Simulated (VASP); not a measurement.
# Br (Cmce) in VASP: notebook, part 2 of 2

VASP 6.6.1. The steps go on from the part before.

## Step 3: Relaxation of shape and atoms at fixed volume, PBE+D3(BJ) (32.96 Å³/atom)

This run uses another cell than the first one, of 32.96 Å³/atom.

INCAR reads:

```
SYSTEM = Br
PREC = Accurate ; ENCUT = 600
EDIFF = 1E-7 ; ISMEAR = 0
SIGMA = 0.02 ; LREAL = .False.
LASPH = .True. ; NELM = 60
ALGO = Normal ; ISIF = 4
LWAVE = .False. ; LCHARG = .False.
GGA = PE ; IVDW = 12
IBRION = 2 ; NSW = 50
EDIFFG = -0.01
```

KPOINTS reads:

```
regular mesh
0
Gamma
  8 8 4
  0 0 0
```

POSCAR reads:

```
Br
1.0
    3.5977032935     -2.1069371807      0.0000000000
    3.5977032935      2.1069371807      0.0000000000
    0.0000000000      0.0000000000      8.6952082391
Br
4
Direct
    0.8511687762      0.1488312238      0.1189274016
    0.6488312238      0.3511687762      0.6189274016
    0.1488312238      0.8511687762      0.8810725984
    0.3511687762      0.6488312238      0.3810725984
```

Potentials or basis: VASP PAW PBE potentials, release 64 (Br).

Launch:

```
cat potpaw_PBE.64/Br/POTCAR > POTCAR
mpirun -np 1 vasp_std > vasp.out
```

OUTCAR:

```text
SYSTEM = Br
   PREC = Accurate
   ENCUT = 600
   EDIFF = 1E-7
   ISMEAR = 0
   LREAL = .False.
   LASPH = .True.
   NELM = 60
   ISIF = 4
   GGA = PE
   IVDW = 12
   IBRION = 2
   NSW = 50
   EDIFFG = -0.01
 IVDW          = 12

 ion  position               nearest neighbor table
   1  0.851  0.149  0.119-   3 2.42
   2  0.649  0.351  0.619-   4 2.42
   3  0.149  0.851  0.881-   1 2.42
   4  0.351  0.649  0.381-   2 2.42

  LATTYP: Found a base centered orthorhombic cell.
 ALAT       =     4.2138743614
 B/A-ratio  =     1.7075512865
 C/A-ratio  =     2.0634711653

  Lattice vectors:

 A1 = (  -3.5977032935,  -2.1069371807,   0.0000000000)
 A2 = (   3.5977032935,  -2.1069371807,   0.0000000000)
 A3 = (   0.0000000000,   0.0000000000,   8.6952082391)

Analysis of symmetry for initial positions (statically):
=====================================================================
 Subroutine PRICEL returns:
 Original cell was already a primitive cell.

 Routine SETGRP: Setting up the symmetry group for a
 base centered orthorhombic supercell.

 Subroutine GETGRP returns: Found  8 space group operations
 (whereof  4 operations were pure point group operations)
 out of a pool of  8 trial point group operations.

The static configuration has the point symmetry C_2h.
 The point group associated with its full space group is D_2h.

Analysis of symmetry for dynamics (positions and initial velocities):
=====================================================================
 Subroutine PRICEL returns:
 Original cell was already a primitive cell.

 Routine SETGRP: Setting up the symmetry group for a
 base centered orthorhombic supercell.

 Subroutine GETGRP returns: Found  8 space group operations
 (whereof  4 operations were pure point group operations)
 out of a pool of  8 trial point group operations.

The dynamic configuration has the point symmetry C_2h.
 The point group associated with its full space group is D_2h.

 Subroutine INISYM returns: Found  8 space group operations
 (whereof  4 operations are pure point group operations),
[... 103 lines left out ...]
   NSW    =     50    number of steps for IOM
   IBRION =      2    ionic relax: 0-MD 1-quasi-New 2-CG
   NFREE  =      1    steps in history (QN), initial steepest desc. (CG)
   ISIF   =      4    stress and relaxation
   ISYM   =      2    0-nonsym 1-usesym 2-fastsym
   POTIM  = 0.5000    time-step for ionic-motion
   TEBEG  =    0.0;   TEEND  =   0.0 temperature during run
   PSTRESS=    0.0 pullay stress
   NELECT =      28.0000    total number of electrons
   NUPDOWN=      -1.0000    fix difference up-down
   EMIN   =  10.00;   EMAX   =-10.00  energy-range for DOS
   EFERMI =   0.00;   METHOD = LEGACY
   ISMEAR =     0;   SIGMA  =   0.02  broadening in eV -4-tet -1-fermi 0-gaus
   EFERMI_NEDOS =   21; number of points for ismear=-14 and -15
   IALGO  =     38    algorithm
   IMIX   =      4    mixing-type and parameters
     AMIX     =   0.40;   BMIX     =  1.00
     AMIX_MAG =   1.60;   BMIX_MAG =  1.00
  volume/ion in A,a.u.               =      32.96       222.39
  Fermi-wavevector in a.u.,A,eV,Ry     =   0.976784  1.845854 12.981414  0.954107
  Thomas-Fermi vector in A             =   2.107430
   LORBIT       =      0    0 simple, 1 ext, 2 COOP (PROOUT), +10 PAW based schemes
   GGA     = PE    functional components
   LHFCALC =     F    Hartree Fock is set to
   AEXX    =    0.0000 exact exchange contribution
   IVDW    =    12    specifies the selected vdW correction
   LEPSILON=     F    determine dielectric tensor
   LRPA    =     F    only Hartree local field effects (RPA)
 conjugate gradient relaxation of ions
 non-spin polarized calculation
 Gauss-broadening in eV      SIGMA  =   0.02
  energy-cutoff  :      600.00
  volume of cell :      131.82
 maximum number of plane-waves:      4435
 NGX is ok and might be reduce to    36

--------------------------------------- Ionic step        1  -------------------------------------------

 number of electron      28.0000001 magnetization

 Free energy of the ion-electron system (eV)
  ---------------------------------------------------
  ext. energy  EPLUGINS =         0.00000000
  ---------------------------------------------------
  free energy    TOTEN  =        -6.50688767 eV

  energy without entropy =       -6.50688767  energy(sigma->0) =       -6.50688767

------------------------ aborting loop because EDIFF is reached ----------------------------------------

 Edisp (eV)   -0.86444

 E8    (eV) :    -0.3410
[... 159 lines left out ...]
--------------------------------------- Ionic step        5  -------------------------------------------

 number of electron      27.9999999 magnetization

 Free energy of the ion-electron system (eV)
  ---------------------------------------------------
  ext. energy  EPLUGINS =         0.00000000
  ---------------------------------------------------
  free energy    TOTEN  =        -6.51617116 eV

  energy without entropy =       -6.51617116  energy(sigma->0) =       -6.51617116

 E-fermi :   0.0700     XC(G=0):  -7.9943

 val. band max:       -0.0428810674   @ k =   0.0000   0.0000   0.0000
 cond. band min:       1.3046522087   @ k =   0.1250   0.0000   0.0000
 fundamental gap:      1.3475332761
 Fermi energy:         0.0700448188

 k-point     1 :       0.0000    0.0000    0.0000
  band No.  band energies     occupation
      1     -15.8467      2.00000
      2     -15.2253      2.00000
      3     -13.7155      2.00000
      4     -12.5830      2.00000
      5      -5.0554      2.00000
      6      -3.6499      2.00000
[... 481 lines left out ...]
      5      -4.9774      2.00000
      6      -4.3558      2.00000
[... 10 lines left out ...]
     17       6.9128      0.00000
     18       7.3240      0.00000

 [... further k-points ...]

------------------------ aborting loop because EDIFF is reached ----------------------------------------

 Edisp (eV)   -0.86235

 E8    (eV) :    -0.3397
[... 27 lines left out ...]
  FREE ENERGIE OF THE ION-ELECTRON SYSTEM (eV)
  ---------------------------------------------------
  free  energy   TOTEN  =        -7.3785208355 eV

  energy  without entropy=       -7.3785208355  energy(sigma->0) =       -7.37852084

 reached required accuracy - stopping structural energy minimisation
```

OSZICAR:

```text
N       E                     dE             d eps       ncg     rms          rms(c)
DAV:   1     0.202340319332E+03    0.20234E+03   -0.12632E+04  2268   0.145E+03
DAV:   2     0.900284744366E+01   -0.19334E+03   -0.19068E+03  3246   0.222E+02
DAV:   3    -0.668616510184E+01   -0.15689E+02   -0.15651E+02  2638   0.756E+01
[... 43 lines left out ...]
DAV:   4    -0.651616967922E+01    0.70905E-04   -0.16617E-04  2416   0.775E-02    0.101E-02
DAV:   5    -0.651617082952E+01   -0.11503E-05   -0.75265E-06  2400   0.177E-02    0.461E-03
DAV:   6    -0.651617104424E+01   -0.21472E-06   -0.10211E-06  2668   0.664E-03    0.293E-03
DAV:   7    -0.651617115871E+01   -0.11446E-06   -0.21075E-07  1790   0.332E-03    0.134E-03
DAV:   8    -0.651617116355E+01   -0.48417E-08   -0.40815E-08  1262   0.142E-03
   5 F= -.73785208E+01 E0= -.73785208E+01  d E =-.376409E-03
```

It took 20 min on 1 thread of Intel Xeon 8259CL, shared host; peak memory 0.4 GiB.

Results:

```yaml
Free_energy: -7.3785 eV
Energy_gained_by_relaxing: 1.8 meV/atom
Ionic_steps: 5
Pressure_after_relaxing: -0.5 GPa
Band_gap_on_the_k_mesh: 1.35 eV (least direct gap 1.37 eV)
Dispersion_energy_per_atom: -0.216 eV
```

Forces in eV/Å, atoms in the order of the input:
```
Br   0.000  0.001 -0.003
Br   0.000 -0.001 -0.003
Br   0.000 -0.001  0.003
Br   0.000  0.001  0.003
```

The path:
| step | energy change (eV) | largest force (eV/Å) | pressure (GPa) | volume (Å³) |
| --- | --- | --- | --- | --- |
| 1 | 0.0000 | 0.1770 | -1.10 | 131.82 |
| 2 | -0.0068 | 0.0453 | -0.47 | 131.82 |
| 3 | -0.0068 | 0.0268 | -0.53 | 131.82 |
| 4 | -0.0070 | 0.0194 | -0.52 | 131.82 |
| 5 | -0.0072 | 0.0029 | -0.50 | 131.82 |

Final structure:
```xyz
4
Lattice="3.6323 -2.1047 0.0000 3.6323 2.1047 0.0000 0.0000 0.0000 8.6214" Properties=species:S:1:pos:R:3 pbc="T T T"
Br    3.6323   -1.4840    1.0241
Br    3.6323   -0.6208    5.3348
Br    3.6323    1.4840    7.5972
Br    3.6323    0.6208    3.2865
```
